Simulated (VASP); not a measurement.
# MnO (R-3m) in VASP: notebook, part 2 of 2

VASP 6.6.1. Earlier steps stand in the parts before.

## (3) Relaxation of shape and atoms at fixed volume, PBE (8.09 Å³/atom)

This run uses another cell than the first one, of 8.09 Å³/atom.

Contents of INCAR:

```
PREC = Accurate
ENCUT = 600
EDIFF = 1E-6
ISMEAR = 0
SIGMA = 0.05
LREAL = F
LASPH = T
NELM = 60
ALGO = Normal
ISIF = 4
LWAVE = F
LCHARG = F
GGA = PE
IBRION = 2
NSW = 60
EDIFFG = -0.01
```

Contents of KPOINTS:

```
regular mesh
0
Gamma
  14 14 14
```

Contents of POSCAR:

```
MnO
1.0
    1.5284902743      0.8824742727      1.9990810201
   -1.5284902743      0.8824742727      1.9990810201
    0.0000000000     -1.7649485414      1.9990810219
Mn O
1 1
Direct
    1.0000000000      0.0000000000      0.0000000000
    0.5000000000      0.5000000000      0.5000000000
```

Potentials or basis: VASP PAW PBE potentials, release 64 (Mn_pv, O).

Command:

```bash
> cat potpaw_PBE.64/Mn_pv/POTCAR potpaw_PBE.64/O/POTCAR > POTCAR
> mpirun -np 1 vasp_std > vasp.out
```

OUTCAR:

```text
PREC = Accurate
   ENCUT = 600
   EDIFF = 1E-6
   ISMEAR = 0
   LREAL = F
   LASPH = T
   NELM = 60
   ISIF = 4
   GGA = PE
   IBRION = 2
   NSW = 60
   EDIFFG = -0.01

 ion  position               nearest neighbor table
   1  0.000  0.000  0.000-   2 2.03   2 2.03   2 2.03   2 2.03   2 2.03   2 2.03
   2  0.500  0.500  0.500-   1 2.03   1 2.03   1 2.03   1 2.03   1 2.03   1 2.03

  LATTYP: Found a trigonal (rhomboedric) cell.
 ALAT       =     2.6667148864
 COS(alpha) =     0.3429443042

  Lattice vectors:

 A1 = (   1.5284902743,   0.8824742727,   1.9990810201)
 A2 = (  -1.5284902743,   0.8824742727,   1.9990810201)
 A3 = (   0.0000000000,  -1.7649485414,   1.9990810219)

Analysis of symmetry for initial positions (statically):
=====================================================================
 Subroutine PRICEL returns:
 Original cell was already a primitive cell.

 Routine SETGRP: Setting up the symmetry group for a
 trigonal (rhombohedral) supercell.

 Subroutine GETGRP returns: Found 12 space group operations
 (whereof 12 operations were pure point group operations)
 out of a pool of 12 trial point group operations.

The static configuration has the point symmetry D_3d.

Analysis of symmetry for dynamics (positions and initial velocities):
=====================================================================
 Subroutine PRICEL returns:
 Original cell was already a primitive cell.

[... 233 lines left out ...]
  ext. energy  EPLUGINS =         0.00000000
  ---------------------------------------------------
  free energy    TOTEN  =       -14.96259528 eV

  energy without entropy =      -14.95879901  energy(sigma->0) =      -14.96069715

 E-fermi :  11.1678     XC(G=0): -13.8594

 val. band max:       11.1660946651   @ k =   0.2143   0.1429   0.1429
 cond. band min:      11.1683919464   @ k =   0.3571   0.3571   0.1429
 fundamental gap:      0.0022972812
 Fermi energy:        11.1677698991

 k-point     1 :       0.0000    0.0000    0.0000
  band No.  band energies     occupation
      1     -37.3158      2.00000
      2     -37.3158      2.00000
      3     -37.0122      2.00000
      4     -11.5459      2.00000
      5       6.0244      2.00000
      6       6.0244      2.00000
      7       7.0809      2.00000
      8       8.4424      2.00000
      9       8.4424      2.00000
     10      10.1812      2.00000
     11      10.3785      2.00000
     12      10.3785      2.00000
     13      13.7928      0.00000
[... 354 lines left out ...]
  band No.  band energies     occupation
      1     -37.4187      2.00000
      2     -37.3295      2.00000
      3     -37.0852      2.00000
      4     -10.6687      2.00000
      5       2.8570      2.00000
      6       4.4623      2.00000
      7       5.9628      2.00000
      8       8.8154      2.00000
      9      10.1595      2.00000
     10      10.7627      2.00000
     11      11.2503      0.01962
     12      12.2497      0.00000
     13      16.8330      0.00000

 [... further k-points ...]

------------------------ aborting loop because EDIFF is reached ----------------------------------------

  FORCE on cell =-STRESS in cart. coord.  units (eV):
  Direction    XX          YY          ZZ          XY          YZ          ZX
  --------------------------------------------------------------------------------------
  -------------------------------------------------------------------------------------
  Total        1.1983776      1.1983776      1.1996483      0.0000000     -0.0000000      0.0000000
  in kB      118.6746278    118.6746278    118.8004619      0.0000000     -0.0000000      0.0000000
  external PRESSURE =     118.7165725 kB  Pullay stress =       0.0000000 kB
[... 17 lines left out ...]
  FREE ENERGIE OF THE ION-ELECTRON SYSTEM (eV)
  ---------------------------------------------------
  free  energy   TOTEN  =       -14.9625952841 eV

  energy  without entropy=      -14.9587990107  energy(sigma->0) =      -14.96069715

 reached required accuracy - stopping structural energy minimisation
```

It took 75 s on 1 thread of Intel Xeon Platinum 8259CL at 2.50GHz (Skylake/Cascade Lake), shared host; peak memory 0.2 GiB.

Results:

```
Free energy               : -14.9626 eV
Energy gained by relaxing : 0.2 meV/atom
Ionic steps               : 3
Pressure after relaxing   : 11.9 GPa
Band gap on the k mesh    : zero (an odd number of electrons rules out a gap without spin polarisation)
```

Step by step:
| step | energy change (eV) | largest force (eV/Å) | pressure (GPa) | volume (Å³) |
| --- | --- | --- | --- | --- |
| 1 | 0.0000 | 0.0000 | 12.21 | 16.18 |
| 2 | -0.0003 | 0.0000 | 12.01 | 16.18 |
| 3 | -0.0004 | 0.0000 | 11.87 | 16.18 |

Final structure:
```cif
data_structure
_symmetry_space_group_name_H-M 'P 1'
_symmetry_Int_Tables_number 1
_cell_length_a 2.6625
_cell_length_b 2.6625
_cell_length_c 2.6625
_cell_angle_alpha 70.260
_cell_angle_beta 70.260
_cell_angle_gamma 70.260
_cell_volume 16.18
loop_
_atom_site_label
_atom_site_type_symbol
_atom_site_fract_x
_atom_site_fract_y
_atom_site_fract_z
_atom_site_occupancy
Mn1 Mn 0.00000 0.00000 0.00000 1
O1 O 0.50000 0.50000 0.50000 1
```

Caveat: an odd number of electrons without spin polarisation forces a metal; a magnetic or distorted state may lie lower; the run has no spin polarisation; semilocal functionals often make such compounds metallic where correlation or magnetic order opens a gap, which also shifts bond lengths.

## (4) Relaxation of shape and atoms at fixed volume, PBE (8.26 Å³/atom)

This run uses another cell than the first one, of 8.26 Å³/atom.

INCAR: that of step 3 with these lines changed.

```diff
@@ -7,3 +7,3 @@
 LASPH = T
-NELM = 60
+NELM = 80
 ALGO = Normal
```

KPOINTS is that of step 3.

Contents of POSCAR:

```
MnO
1.0
    1.5363323816      0.8870019154      2.0199481847
   -1.5363323816      0.8870019154      2.0199481847
    0.0000000000     -1.7740038268      2.0199481865
Mn O
1 1
Direct
    1.0000000000      0.0000000000      0.0000000000
    0.5000000000      0.5000000000      0.5000000000
```

Command:

```bash
> cat potpaw_PBE.64/Mn_pv/POTCAR potpaw_PBE.64/O/POTCAR > POTCAR
> mpirun -np 1 vasp_std > vasp.out
```

Wall time 72 s (1 thread of Intel Xeon Platinum 8259CL at 2.50GHz (Skylake/Cascade Lake), shared host); peak memory 0.2 GiB.

Results (log left out):

```
Free energy               : -14.9823 eV
Energy gained by relaxing : 0.1 meV/atom
Ionic steps               : 3
Pressure after relaxing   : 5.9 GPa
Band gap on the k mesh    : zero (an odd number of electrons rules out a gap without spin polarisation)
```

Step by step:
```tsv
step	energy change (eV)	largest force (eV/Å)	pressure (GPa)	volume (Å³)
1	0.0000	0.0000	6.23	16.52
2	-0.0002	0.0000	6.04	16.52
3	-0.0003	0.0000	5.92	16.52
```

Final structure:
```xyz
2
Lattice="1.5396 0.8889 2.0114 -1.5396 0.8889 2.0114 0.0000 -1.7778 2.0114" Properties=species:S:1:pos:R:3 pbc="T T T"
Mn    0.0000    0.0000    0.0000
O     0.0000    0.0000    3.0170
```

Levels at points of the mesh, in eV from the Fermi level:
| k point | band 7 | band 8 | band 9 | band 10 | band 11 | band 12 |
| --- | --- | --- | --- | --- | --- | --- |
| (0.00, 0.00, 0.00) | -4.03 | -2.62 | -2.62 | -0.99 | -0.77 | -0.77 |
| (0.50, 0.00, 0.00) | -5.95 | -1.24 | -0.91 | 0.83 | 1.95 | 2.51 |
| (0.50, 0.50, 0.00) | -5.03 | -3.67 | -0.54 | -0.04 | 0.33 | 0.59 |
| (0.50, 0.50, 0.50) | -8.30 | 0.32 | 0.32 | 0.50 | 2.80 | 2.80 |

Caveat: an odd number of electrons without spin polarisation forces a metal; a magnetic or distorted state may lie lower; the run has no spin polarisation; semilocal functionals often make such compounds metallic where correlation or magnetic order opens a gap, which also shifts bond lengths.

## (5) Relaxation of shape and atoms at fixed volume, PBE (8.59 Å³/atom)

This run uses another cell than the first one, of 8.59 Å³/atom.

Contents of INCAR:

```
SYSTEM = MnO
PREC     = Accurate       ! precision mode
ENCUT    = 600            ! plane-wave cutoff, eV
EDIFF    = 1E-6           ! SCF threshold, eV
ISMEAR   = 0              ! smearing method
SIGMA    = 0.05           ! smearing width, eV
LREAL    = .FALSE.        ! projectors in reciprocal space
LASPH    = .TRUE.         ! aspherical terms in the spheres
NELM     = 100            ! most SCF steps
ALGO     = Normal         ! electronic algorithm
ISIF     = 4              ! what is computed and relaxed
LWAVE    = .FALSE.        ! write WAVECAR
LCHARG   = .FALSE.        ! write CHGCAR
GGA      = PE             ! functional
IBRION   = 2              ! ionic algorithm
NSW      = 60             ! ionic steps
EDIFFG   = -0.01          ! ionic threshold
```

Contents of KPOINTS:

```
Automatic mesh
0
G
  14 14 14
  0 0 0
```

Contents of POSCAR:

```
MnO
1.0
    1.5569567538      0.8989094023      2.0470648189
   -1.5569567538      0.8989094023      2.0470648189
    0.0000000000     -1.7978188005      2.0470648207
Mn O
1 1
Direct
    1.0000000000      0.0000000000      0.0000000000
    0.5000000000      0.5000000000      0.5000000000
```

Command:

```bash
> cat potpaw_PBE.64/Mn_pv/POTCAR potpaw_PBE.64/O/POTCAR > POTCAR
> mpirun -np 1 vasp_std > vasp.out
```

Run time: 75 s. Hardware: 1 thread of Intel Xeon Platinum 8259CL at 2.50GHz (Skylake/Cascade Lake), shared host; peak memory 0.21 GiB.

Results (log left out):

* Free energy: -14.9874 eV
* Energy gained by relaxing: 0.1 meV/atom
* Ionic steps: 3
* Pressure after relaxing: -4.0 GPa
* Band gap on the k mesh: zero (an odd number of electrons rules out a gap without spin polarisation)

The path:
| step | energy change (eV) | largest force (eV/Å) | pressure (GPa) | volume (Å³) |
| --- | --- | --- | --- | --- |
| 1 | 0.0000 | 0.0000 | -4.27 | 17.19 |
| 2 | -0.0001 | 0.0000 | -4.12 | 17.19 |
| 3 | -0.0002 | 0.0000 | -4.04 | 17.19 |

Final structure:
```xyz
2
Lattice="1.5544 0.8974 2.0538 -1.5544 0.8974 2.0538 0.0000 -1.7949 2.0538" Properties=species:S:1:pos:R:3 pbc="T T T"
Mn    0.0000    0.0000    0.0000
O     0.0000    0.0000    3.0807
```

Levels at points of the mesh, in eV from the Fermi level:
```
           k point  band 6  band 7  band 8  band 9  band 10  band 11  band 12  band 13
(0.00, 0.00, 0.00)   -4.88   -3.91   -2.42   -2.42    -0.99    -0.74    -0.74     2.12
(0.50, 0.00, 0.00)   -7.11   -5.78   -1.12   -0.84     0.75     1.87     2.37     5.48
(0.50, 0.50, 0.00)   -6.50   -4.91   -3.46   -0.49    -0.02     0.28     0.52     8.38
(0.50, 0.50, 0.50)   -7.91   -7.91    0.27    0.27     0.45     2.64     2.64     4.34
```

Caveat: an odd number of electrons without spin polarisation forces a metal; a magnetic or distorted state may lie lower; the run has no spin polarisation; semilocal functionals often make such compounds metallic where correlation or magnetic order opens a gap, which also shifts bond lengths. With open d or f shells a metallic result of PBE can be an artefact of self-interaction; +U or a hybrid may open a gap.

## (6) Overview

| task | cell | cutoff (eV) | gap on the mesh (eV) | pressure (GPa) |
| --- | --- | --- | --- | --- |
| single point | a = 2.749 Å, angles 69.2°, 2 atoms | 520 | none | -8.1 |
| relaxation of shape and atoms at fixed volume | relaxed from a = 2.667 Å, angles 69.9°, 2 atoms | 600 | none | 11.9 |
| relaxation of shape and atoms at fixed volume | relaxed from a = 2.688 Å, angles 69.7°, 2 atoms | 600 | none | 5.9 |
| relaxation of shape and atoms at fixed volume | relaxed from a = 2.724 Å, angles 69.7°, 2 atoms | 600 | none | -4.0 |

Alike in all rows: level PBE; potentials or basis VASP PAW PBE potentials, release 64 (Mn_pv, O); no spin polarisation; k mesh 14 × 14 × 14; smearing gaussian 0.05 eV.

Caveats: an odd number of electrons without spin polarisation forces a metal; a magnetic or distorted state may lie lower; the run has no spin polarisation; semilocal functionals often make such compounds metallic where correlation or magnetic order opens a gap, which also shifts bond lengths; the cell stands under tension (at least some runs).

Absolute energies hang on the potentials; compare differences alone.
